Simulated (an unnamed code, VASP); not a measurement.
## GaGe2: VASP beside the unnamed code

```
Ga Ge
1.0
     4.52164    0.00000    0.00000
     0.00000    4.52164    0.00000
     0.00000    0.00000    6.33888
Ga Ge
2 4
Direct
  0.00000 0.00000 0.00000
  0.50000 0.50000 0.50000
  0.00000 0.50000 0.25000
  0.00000 0.50000 0.75000
  0.50000 0.00000 0.25000
  0.50000 0.00000 0.75000
```

Alike in both runs: functional PBE; k mesh 8 × 8 × 6; occupations gaussian, width 0.1 eV; no spin polarisation.

The unnamed code relaxed the structure, and its values are those at the end. VASP's run is a single point on that final structure, the one shown.

```csv
,VASP,unnamed code
version,VASP 6.6.1,unnamed code
potentials or method,"VASP PAW PBE potentials, release 64 (Ga_d, Ge_d)","scalar-relativistic, plane waves, PAW"
plane-wave cutoff (eV),520,420
valence electrons in the cell,82,82
```

```csv
,VASP,unnamed code,unnamed code less VASP
gap on the k mesh at the Fermi level (eV),none,none,-
pressure (GPa),0.0,0.0,-0.04
```

A gap of «none» marks a metal or a gap that the smearing closes. With one functional, cell and mesh, what is left measures potentials, basis and numerics.

How long it took:

- unnamed code: 131 s of wall time on 1 thread of an Arm Neoverse V1, started by `dft run input.yaml --threads 1 --pin off --max-ram 2560MiB --backend cpu --events-out ev --progress --plain --runs-dir out`.

Each time is that of a single run on a host shared with other jobs, which can slow it. The unnamed code's time covers its whole relaxation, of 5 steps. The unnamed code was a development build.
